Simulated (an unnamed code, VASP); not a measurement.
# Two plane-wave programs on Cu

```
Cu
1.0
     0.00000    1.82500    1.82500
     1.82500    0.00000    1.82500
     1.82500    1.82500    0.00000
Cu
1
Direct
  0.00000 0.00000 0.00000
```

Alike in both runs: task relaxation of cell and atoms; functional LDA; k mesh 10 × 10 × 10; occupations gaussian, width 0.1 eV; no spin polarisation.

|  | VASP | unnamed code |
| --- | --- | --- |
| version | VASP 6.6.1 | unnamed code |
| potentials or method | VASP PAW LDA potentials, release 64 (Cu_sv_GW), cutoff 700 eV | scalar-relativistic, plane waves, PAW |
| valence electrons in the cell | 19 | 19 |

|  | VASP | unnamed code | unnamed code less VASP |
| --- | --- | --- | --- |
| gap on the k mesh at the Fermi level, each at its own relaxed structure (eV) | none | none | - |
| relaxed volume (Å³/atom) | 10.75 | 10.90 | +0.148 |
| relaxed cell length with the largest relative difference (Å) | 2.477 | 2.489 | +0.0113 |

LDA's correlation is that of Perdew and Zunger in VASP and of Perdew and Wang (1992) in the unnamed code. A gap of «none» marks a metal or a gap that the smearing closes.

How long it took:

- unnamed code: 1.5 s of wall time on 4 threads of an AMD EPYC 7R43 (Zen 3), started by `dft run input.yaml --threads 4 --pin off --max-ram 10240MiB --backend cpu --events-out ev --progress --plain --runs-dir out`.

Each run was timed once on a shared host, so it is rough. The unnamed code's time covers its whole relaxation, of 5 steps. The unnamed code was a development build.
